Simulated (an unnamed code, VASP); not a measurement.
# SiO2: VASP beside the unnamed code

INCAR

```
PREC = Accurate
ENCUT = 520
EDIFF = 1E-6
ISMEAR = 0
SIGMA = 0.02
LREAL = F
LASPH = T
NELM = 60
ALGO = Normal
ISIF = 2
LWAVE = F
LCHARG = T
GGA = PS
LELF = T
LVHAR = T
NBANDS = 44
```

The input KPOINTS:

```
Automatic mesh
0
Gamma
  6 6 4
```

POSCAR

```
SiO2
1.0
    5.1031981869      0.0000000000      0.0000000000
    0.0000000000      5.1031981869      0.0000000000
    0.0000000000      0.0000000000      7.0526286653
Si O
4 8
Direct
    0.2084900350      0.2084900350      0.0000000000
    0.2915099650      0.7084900350      0.7500000000
    0.7084900350      0.2915099650      0.2500000000
    0.7915099650      0.7915099650      0.5000000000
    0.5880820227      0.7419582626      0.6722882753
    0.4119179773      0.2580417374      0.1722882753
    0.7419582626      0.5880820227      0.3277117247
    0.2419582626      0.9119179773      0.9222882753
    0.2580417374      0.4119179773      0.8277117247
    0.0880820227      0.7580417374      0.5777117247
    0.9119179773      0.2419582626      0.0777117247
    0.7580417374      0.0880820227      0.4222882753
```

Input for the unnamed code:

```yaml
crystal:
  lattice:
    - [5.1031981869, 0.0, 0.0]
    - [0.0, 5.1031981869, 0.0]
    - [0.0, 0.0, 7.0526286653]
  atoms:
    - { symbol: Si, position: [0.208490035, 0.208490035, 0.0] }
    - { symbol: Si, position: [0.291509965, 0.708490035, 0.75] }
    - { symbol: Si, position: [0.708490035, 0.291509965, 0.25] }
    - { symbol: Si, position: [0.791509965, 0.791509965, 0.5] }
    - { symbol: O, position: [0.5880820227, 0.7419582626, 0.6722882753] }
    - { symbol: O, position: [0.4119179773, 0.2580417374, 0.1722882753] }
    - { symbol: O, position: [0.7419582626, 0.5880820227, 0.3277117247] }
    - { symbol: O, position: [0.2419582626, 0.9119179773, 0.9222882753] }
    - { symbol: O, position: [0.2580417374, 0.4119179773, 0.8277117247] }
    - { symbol: O, position: [0.0880820227, 0.7580417374, 0.5777117247] }
    - { symbol: O, position: [0.9119179773, 0.2419582626, 0.0777117247] }
    - { symbol: O, position: [0.7580417374, 0.0880820227, 0.4222882753] }
basis:
  ecutwfc: 420
kpoints:
  mp_grid: { grid: [6, 6, 4] }
  band_path: { path: [VBM, CBM], npoints: 2 }
hamiltonian:
  xc: pbesol
scf:
  occupations: { method: gaussian, width: 0.02 }
output:
  forces: true
  stress: true
  eigenvalues: true
checkpoint:
  read: start.run
  write: ck
  compress: false
  write_wavefunctions: false
  write_every: 100000
```

Alike in both runs: task single point; functional PBEsol; k mesh 6 × 6 × 4; occupations gaussian, width 0.02 eV; no spin polarisation.

```csv
,VASP,unnamed code
version,VASP 6.6.1,unnamed code
potentials or method,"VASP PAW PBE potentials, release 64 (Si, O)","scalar-relativistic, plane waves, PAW"
plane-wave cutoff (eV),520,420
valence electrons in the cell,64,64
```

|  | VASP | unnamed code | unnamed code less VASP |
| --- | --- | --- | --- |
| gap on the k mesh at the Fermi level (eV) | 5.52 | 5.52 | -0.002 |
| least direct gap on the mesh (eV) | 5.52 | 5.52 | -0.002 |
| pressure (GPa) | 0.0 | -0.5 | -0.47 |
| traceless stress, the component that is largest in VASP (GPa) | 0.46 | 0.48 | +0.027 |
| rms of the force components (eV/Å) | 0.011 | 0.000 | -0.0107 |

VASP's potentials were made for PBE, not for PBEsol. Atom by atom the forces differ by 0.011 eV/Å (rms over components).

Cost of the runs:

- unnamed code: 49 s of wall time on 2 threads of an Arm Neoverse V1, started by `dft run input.yaml --threads 2 --pin off --max-ram 5120MiB --backend cpu --events-out ev --progress --plain --runs-dir out`.

Each run was timed once on a shared host, so it is rough. A run may also have computed things that aren't shown. The unnamed code was a development build. These times show the scale of the cost.
